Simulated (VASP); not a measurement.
B2N:

```xyz
6
Lattice="3.8940 0.0000 0.0000 0.0000 3.8940 0.0000 0.0000 0.0000 3.8940" Properties=species:S:1:pos:R:3 pbc="T T T"
B     2.9205    2.9205    2.9205
B     0.9735    0.9735    2.9205
B     0.9735    2.9205    0.9735
B     2.9205    0.9735    0.9735
N     0.0000    0.0000    0.0000
N     1.9470    1.9470    1.9470
```

The cell was generated, and may not be a known phase.

| Quantity | Value |
| --- | --- |
| Program | VASP 6.6.1 |
| Task | relaxation of cell and atoms |
| Functional | PBE |
| Potentials or basis | VASP PAW PBE potentials, release 64 (B, N) |
| Cutoff | 600 eV |
| k mesh | 4 × 4 × 4 |
| Occupations | gaussian, width 0.2 eV |
| Spin | no spin polarisation |

At the start: pressure -37.6 GPa; volume 9.84 Å³/atom.

Q: How do energy, volume and symmetry change on relaxing?

A: Over 3 steps the energy falls by 366.8 meV/atom and the volume is 7.37 Å³/atom (-25.1 %); space group Pn-3m (No. 224, to 0.1 Å) before and after.

The path:
```tsv
step	energy change (eV)	largest force (eV/Å)	pressure (GPa)	volume (Å³)
1	0.0000	0.0000	-37.57	59.04
2	-2.0559	0.0000	17.31	41.44
3	-2.2008	0.0000	0.27	44.22
```

Final structure:
```cif
data_structure
_symmetry_space_group_name_H-M 'P 1'
_symmetry_Int_Tables_number 1
_cell_length_a 3.5363
_cell_length_b 3.5363
_cell_length_c 3.5363
_cell_angle_alpha 90.000
_cell_angle_beta 90.000
_cell_angle_gamma 90.000
_cell_volume 44.22
loop_
_atom_site_label
_atom_site_type_symbol
_atom_site_fract_x
_atom_site_fract_y
_atom_site_fract_z
_atom_site_occupancy
B1 B 0.75000 0.75000 0.75000 1
B2 B 0.25000 0.25000 0.75000 1
B3 B 0.25000 0.75000 0.25000 1
B4 B 0.75000 0.25000 0.25000 1
N1 N 0.00000 0.00000 0.00000 1
N2 N 0.50000 0.50000 0.50000 1
```

Caveat: the k points lie up to 0.44 Å⁻¹ apart in the final cell; the volume moved by over 15 % at a fixed basis, so the end points are rough.

Cost: the PBE cell relaxation behind this (6 atoms in its input) took 32 s on one MPI rank of Intel Xeon 8481C. The command was `mpirun -np 1 vasp_std > vasp.out`. The host was shared with other jobs.
